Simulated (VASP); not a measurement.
# Ti (P6_3/mmc) in VASP: single point with PBE

Aim: the single point of Ti with PBE.

Program: VASP 6.6.1. These are calculated values, not measurements. Logs are shortened: lines on timing, memory, paths and dates and some standing lists are left out, and cuts for length are marked.

## Step 1: The cell of the first run

Symmetry: P6_3/mmc, No. 194, hexagonal system. Conventional cell: a = 2.939 Å, b = 2.939 Å, c = 4.649 Å, α = 90.00°, β = 90.00°, γ = 120.00°. Ti (site symmetry -6m2) has 12 Ti at 2.88 to 2.94 Å within 3.8 Å.

## Step 2: Single point, PBE

Contents of INCAR:

```
ALGO = Normal
EDIFF = 1E-6
ENCUT = 500
GGA = PE
GGA_COMPAT = F
ISIF = 2
ISMEAR = 0
LASPH = T
LCHARG = F
LREAL = F
LWAVE = F
NBANDS = 19
NELM = 120
PREC = Accurate
SIGMA = 0.1
```

Contents of KPOINTS:

```
k-points
0
Gamma
  18 18 10
```

Contents of POSCAR:

```
Ti
1.0
    2.9387565294      0.0000000000      0.0000000000
   -1.4693782647      2.5450378100      0.0000000000
    0.0000000000      0.0000000000      4.6492623854
Ti
2
Direct
    0.3333333333      0.6666666667      0.2500000000
    0.6666666667      0.3333333333      0.7500000000
```

Potentials or basis: VASP PAW PBE potentials, release 64 (Ti_sv).

Run with:

```console
cat potpaw_PBE.64/Ti_sv/POTCAR > POTCAR
mpirun -np 1 vasp_std > vasp.out
```

OUTCAR:

```text
EDIFF = 1E-6
   ENCUT = 500
   GGA = PE
   ISIF = 2
   ISMEAR = 0
   LASPH = T
   LREAL = F
   NELM = 120
   PREC = Accurate

 ion  position               nearest neighbor table
   1  0.333  0.667  0.250-   2 2.88   2 2.88   2 2.88   2 2.88   2 2.88   2 2.88
   2  0.667  0.333  0.750-   1 2.88   1 2.88   1 2.88   1 2.88   1 2.88   1 2.88

  LATTYP: Found a hexagonal cell.
 ALAT       =     2.9387565294
 C/A-ratio  =     1.5820508909

  Lattice vectors:

 A1 = (   2.9387565294,   0.0000000000,   0.0000000000)
 A2 = (  -1.4693782647,   2.5450378100,   0.0000000000)
 A3 = (   0.0000000000,   0.0000000000,   4.6492623854)

Analysis of symmetry for initial positions (statically):
=====================================================================
 Subroutine PRICEL returns:
 Original cell was already a primitive cell.

 Routine SETGRP: Setting up the symmetry group for a
 hexagonal supercell.

 Subroutine GETGRP returns: Found 24 space group operations
 (whereof 12 operations were pure point group operations)
 out of a pool of 24 trial point group operations.

The static configuration has the point symmetry D_3d.
 The point group associated with its full space group is D_6h.

Analysis of symmetry for dynamics (positions and initial velocities):
=====================================================================
 Subroutine PRICEL returns:
 Original cell was already a primitive cell.

 Routine SETGRP: Setting up the symmetry group for a
 hexagonal supercell.

 Subroutine GETGRP returns: Found 24 space group operations
 (whereof 12 operations were pure point group operations)
 out of a pool of 24 trial point group operations.

The dynamic configuration has the point symmetry D_3d.
 The point group associated with its full space group is D_6h.

 Subroutine INISYM returns: Found 24 space group operations
 (whereof 12 operations are pure point group operations),
 and found     1 'primitive' translations

----------------------------------------------------------------------------------------

                                     Primitive cell

  volume of cell :      34.7730

  direct lattice vectors                    reciprocal lattice vectors
     2.938756529  0.000000000  0.000000000     0.340279976  0.196460735  0.000000000
[... 80 lines left out ...]
   ISPIN  =      1    spin polarized calculation?
   LNONCOLLINEAR =      F non collinear calculations
   LSORBIT =      F    spin-orbit coupling
   LASPH  =      T    aspherical Exc in radial PAW
   ENCUT  =  500.0 eV  36.75 Ry    6.06 a.u.   5.36  5.36  8.48*2*pi/ulx,y,z
   NELM   =    120;   NELMIN=  2; NELMDL= -5     # of ELM steps
   EDIFF  = 0.1E-05   stopping-criterion for ELM
   LREAL  =      F    real-space projection
   EDIFFG = 0.1E-04   stopping-criterion for IOM
   NSW    =      0    number of steps for IOM
   IBRION =     -1    ionic relax: 0-MD 1-quasi-New 2-CG
   NFREE  =      0    steps in history (QN), initial steepest desc. (CG)
   ISIF   =      2    stress and relaxation
   ISYM   =      2    0-nonsym 1-usesym 2-fastsym
   POTIM  = 0.5000    time-step for ionic-motion
   TEBEG  =    0.0;   TEEND  =   0.0 temperature during run
   PSTRESS=    0.0 pullay stress
   NELECT =      24.0000    total number of electrons
   NUPDOWN=      -1.0000    fix difference up-down
   EMIN   =  10.00;   EMAX   =-10.00  energy-range for DOS
   EFERMI =   0.00;   METHOD = LEGACY
   ISMEAR =     0;   SIGMA  =   0.10  broadening in eV -4-tet -1-fermi 0-gaus
   EFERMI_NEDOS =   21; number of points for ismear=-14 and -15
   IALGO  =     38    algorithm
   IMIX   =      4    mixing-type and parameters
     AMIX     =   0.40;   BMIX     =  1.00
     AMIX_MAG =   1.60;   BMIX_MAG =  1.00
  volume/ion in A,a.u.               =      17.39       117.33
  Fermi-wavevector in a.u.,A,eV,Ry     =   1.446765  2.733989 28.478742  2.093128
  Thomas-Fermi vector in A             =   2.564796
   LORBIT       =      0    0 simple, 1 ext, 2 COOP (PROOUT), +10 PAW based schemes
   GGA     = PE    functional components
   LHFCALC =     F    Hartree Fock is set to
   AEXX    =    0.0000 exact exchange contribution
   IVDW    =     0    specifies the selected vdW correction
   LEPSILON=     F    determine dielectric tensor
   LRPA    =     F    only Hartree local field effects (RPA)
 non-spin polarized calculation
 Gauss-broadening in eV      SIGMA  =   0.10
  energy-cutoff  :      500.00
  volume of cell :       34.77
 maximum number of plane-waves:       911
 NGX is ok and might be reduce to    24

 number of electron      24.0000002 magnetization

 Free energy of the ion-electron system (eV)
  ---------------------------------------------------
  ext. energy  EPLUGINS =         0.00000000
  ---------------------------------------------------
  free energy    TOTEN  =       -15.67700351 eV

  energy without entropy =      -15.66758672  energy(sigma->0) =      -15.67229512

 E-fermi :   8.3357     XC(G=0): -11.4925

 val. band max:        8.3259773359   @ k =   0.1667   0.0000   0.1000
 cond. band min:       8.3521310127   @ k =   0.0556   0.0000   0.5000
 fundamental gap:      0.0261536768
 Fermi energy:         8.3357100263

 k-point     1 :       0.0000    0.0000    0.0000
  band No.  band energies     occupation
      1     -48.5381      2.00000
      2     -48.4016      2.00000
      3     -25.1265      2.00000
      4     -24.4844      2.00000
      5     -24.4844      2.00000
      6     -24.4194      2.00000
[... 505 lines left out ...]
      6     -24.6490      2.00000
[... 11 lines left out ...]
     18      11.8035      0.00000
     19      12.5328      0.00000

 [... further k-points ...]

------------------------ aborting loop because EDIFF is reached ----------------------------------------

  FORCE on cell =-STRESS in cart. coord.  units (eV):
  Direction    XX          YY          ZZ          XY          YZ          ZX
  --------------------------------------------------------------------------------------
  -------------------------------------------------------------------------------------
  Total       -0.0570048     -0.0570048     -0.0578531      0.0000000      0.0000000      0.0000000
  in kB       -2.6265171     -2.6265171     -2.6656039      0.0000000      0.0000000      0.0000000
  external PRESSURE =      -2.6395460 kB  Pullay stress =       0.0000000 kB

 VOLUME and BASIS-vectors are now :
 -----------------------------------------------------------------------------
  energy-cutoff  :      500.00
  volume of cell :       34.77
      direct lattice vectors                 reciprocal lattice vectors
     2.938756529  0.000000000  0.000000000     0.340279976  0.196460735  0.000000000
    -1.469378265  2.545037810  0.000000000     0.000000000  0.392921471  0.000000000
     0.000000000  0.000000000  4.649262385     0.000000000  0.000000000  0.215087882

 POSITION                                       TOTAL-FORCE (eV/Angst)
 -----------------------------------------------------------------------------------
     -0.00000      1.69669      1.16232        -0.000000      0.000000      0.000000
      1.46938      0.84835      3.48695         0.000000     -0.000000      0.000000
 -----------------------------------------------------------------------------------
    total drift:                               -0.000000      0.000000     -0.000000

  FREE ENERGIE OF THE ION-ELECTRON SYSTEM (eV)
  ---------------------------------------------------
  free  energy   TOTEN  =       -15.6770035097 eV

  energy  without entropy=      -15.6675867220  energy(sigma->0) =      -15.67229512
```

OSZICAR:

```text
N       E                     dE             d eps       ncg     rms          rms(c)
DAV:   1     0.261100972842E+03    0.26110E+03   -0.12801E+04  8444   0.154E+03
DAV:   2     0.126274880351E+02   -0.24847E+03   -0.24444E+03  8639   0.437E+02
DAV:   3    -0.164932293799E+02   -0.29121E+02   -0.28769E+02 15672   0.123E+02
DAV:   4    -0.177062563596E+02   -0.12130E+01   -0.12114E+01  9718   0.260E+01
DAV:   5    -0.177628304020E+02   -0.56574E-01   -0.56568E-01 12606   0.404E+00    0.118E+01
DAV:   6    -0.156734132677E+02    0.20894E+01   -0.76005E+00  9783   0.276E+01    0.296E+00
DAV:   7    -0.156583182194E+02    0.15095E-01   -0.70714E-01 12728   0.610E+00    0.207E+00
DAV:   8    -0.156845181118E+02   -0.26200E-01   -0.19874E-01  9280   0.513E+00    0.698E-01
DAV:   9    -0.156765847539E+02    0.79334E-02   -0.44455E-02  9562   0.213E+00    0.680E-02
DAV:  10    -0.156769800065E+02   -0.39525E-03   -0.31701E-03 12223   0.334E-01    0.765E-02
DAV:  11    -0.156770153167E+02   -0.35310E-04   -0.10581E-04 10635   0.717E-02    0.382E-02
DAV:  12    -0.156770029781E+02    0.12339E-04   -0.39055E-05  9198   0.535E-02    0.241E-03
DAV:  13    -0.156770035097E+02   -0.53162E-06   -0.10286E-06  6505   0.859E-03
   1 F= -.15677004E+02 E0= -.15672295E+02  d E =-.941679E-02
```

Wall time 90 s (1 thread of Intel Xeon (Emerald Rapids), shared host); peak memory 0.24 GiB.

What came out:

* Free energy: -15.6770 eV
* Pressure: -0.3 GPa
* Band gap on the k mesh: zero (bands 12 and 13 overlap by 1.10 eV)

The gap in the log of VASP goes by the Fermi energy; the results here count the filled bands.